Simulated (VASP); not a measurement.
Set up this calculation in VASP 6.6.1, as the native input.

```yaml
Task: single point
Functional: PBE
Potentials_or_basis: VASP PAW PBE potentials, release 64 (Al, Ru_pv)
Cutoff: 520 eV
k_mesh: 20 × 20 × 20
Occupations: gaussian, width 0.1 eV
Spin: collinear spin, ferromagnetic start
Starting_moments: "[0.0, 0.54] μB"
Dipole_correction: no
Further_INCAR_settings: ALGO = Normal; EDIFF = 1e-06; NBANDS = 20
```

The structure of AlRu lies in POSCAR:

```
AlRu
1.0
    0.0000000000      2.4909009713      2.4909009713
    2.4909009713      0.0000000000      2.4909009713
    2.4909009713      2.4909009713      0.0000000000
Al Ru
1 1
Direct
    0.0000000000      0.0000000000      0.0000000000
    0.5000000000      0.5000000000      0.5000000000
```

The cell was generated, and may not be a known phase.

The input as run:

INCAR

```
SYSTEM = AlRu
ALGO     = Normal         ! electronic algorithm
EDIFF    = 1E-6           ! SCF threshold, eV
ENCUT    = 520            ! plane-wave cutoff, eV
GGA      = PE             ! functional
ISIF     = 2              ! what is computed and relaxed
ISMEAR   = 0              ! smearing method
ISPIN    = 2              ! spin polarisation
LASPH    = .TRUE.         ! aspherical terms in the spheres
LCHARG   = .FALSE.        ! write CHGCAR
LMAXMIX  = 4              ! l up to which the mixer works
LORBIT   = 11             ! projections on sites
LREAL    = .FALSE.        ! projectors in reciprocal space
LWAVE    = .FALSE.        ! write WAVECAR
MAGMOM   = 0 0.54         ! initial moments
NBANDS   = 20             ! bands
NELM     = 150            ! most SCF steps
PREC     = Accurate       ! precision mode
SIGMA    = 0.1            ! smearing width, eV
```

KPOINTS

```
k-points
0
G
  20 20 20
  0 0 0
```

Potentials or basis: VASP PAW PBE potentials, release 64 (Al, Ru_pv).

Run with:

```bash
$ cat potpaw_PBE.64/Al/POTCAR potpaw_PBE.64/Ru_pv/POTCAR > POTCAR
$ mpirun -np 1 vasp_std > vasp.out
```

It gave:

* Pressure: 0.0 GPa
* Net moment: 0.00 μB per cell
* Valence electrons inside the program's atomic spheres: Al 0.84; Ru 12.78

Caveat: an empty level that is flat over the whole mesh can mark a ghost state of the potentials, or a narrow d or f band.

Run time: 3.3 min on 1 thread of Intel(R) Xeon(R) 6975P-C (Granite Rapids), on a shared host, peak memory 0.35 GiB.
